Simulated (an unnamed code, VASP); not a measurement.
## One calculation of Cl, two programs

File INCAR:

```
PREC     = Accurate       # precision mode
ENCUT    = 520            # plane-wave cutoff, eV
EDIFF    = 1E-7           # SCF threshold, eV
ISMEAR   = -1             # smearing method
SIGMA    = 0.08           # smearing width, eV
LREAL    = False          # projectors in reciprocal space
LASPH    = True           # aspherical terms in the spheres
NELM     = 80             # most SCF steps
ALGO     = Normal         # electronic algorithm
ISIF     = 2              # what is computed and relaxed
LWAVE    = False          # write WAVECAR
LCHARG   = False          # write CHGCAR
GGA      = PE             # functional
NBANDS   = 14             # bands
```

Contents of KPOINTS:

```
regular mesh
0
Gamma
  16 16 16
```

File POSCAR:

```
Cl
1.0
   -2.4641262945      2.4641262945      1.5466443846
    2.4641262945     -2.4641262945      1.5466443846
    2.4641262945      2.4641262945     -1.5466443846
Cl
2
Direct
   -0.3750000000     -0.1250000000     -0.2500000000
    0.3750000000      0.1250000000      0.2500000000
```

Input for the unnamed code:

```yaml
crystal:
  lattice:
    - [-2.4641262945, 2.4641262945, 1.5466443846]
    - [2.4641262945, -2.4641262945, 1.5466443846]
    - [2.4641262945, 2.4641262945, -1.5466443846]
  atoms:
    - { symbol: Cl, position: [-0.375, -0.125, -0.25] }
    - { symbol: Cl, position: [0.375, 0.125, 0.25] }
kpoints:
  mp_grid: { grid: [16, 16, 16] }
scf:
  occupations: { method: fermi_dirac, width: 0.08 }
hamiltonian:
  xc: pbe
  pseudopotentials: { kind: all_electron, lapw: { basis_error: 0.001 } }
output:
  forces: true
  stress: true
  eigenvalues: true
  populations: true
```

Change from the starting cell: volume scaled by 0.75, LAPW.

Alike in both runs: task single point; functional PBE; k mesh 16 × 16 × 16; occupations fermi-dirac, width 0.08 eV; no spin polarisation.

|  | VASP | unnamed code |
| --- | --- | --- |
| version | VASP 6.6.1 | unnamed code |
| potentials or method | VASP PAW PBE potentials, release 64 (Cl), cutoff 520 eV | all-electron LAPW, scalar-relativistic |

```tsv
	VASP	unnamed code	unnamed code less VASP
pressure (GPa)	13.3	13.5	+0.18
```

The unnamed code ran all-electron here, and VASP with PAW potentials.

Run times:

- unnamed code: 41 s of wall time on 1 thread of an Arm Neoverse V1, started by `dft run input.yaml --threads 1 --pin off --max-ram 2048MiB --backend cpu --events-out ev --progress --plain --runs-dir out`.

Each run was timed once on a shared host, so it is rough. A time includes anything else that the run computed. The unnamed code was a development build. These times show the scale of the cost.
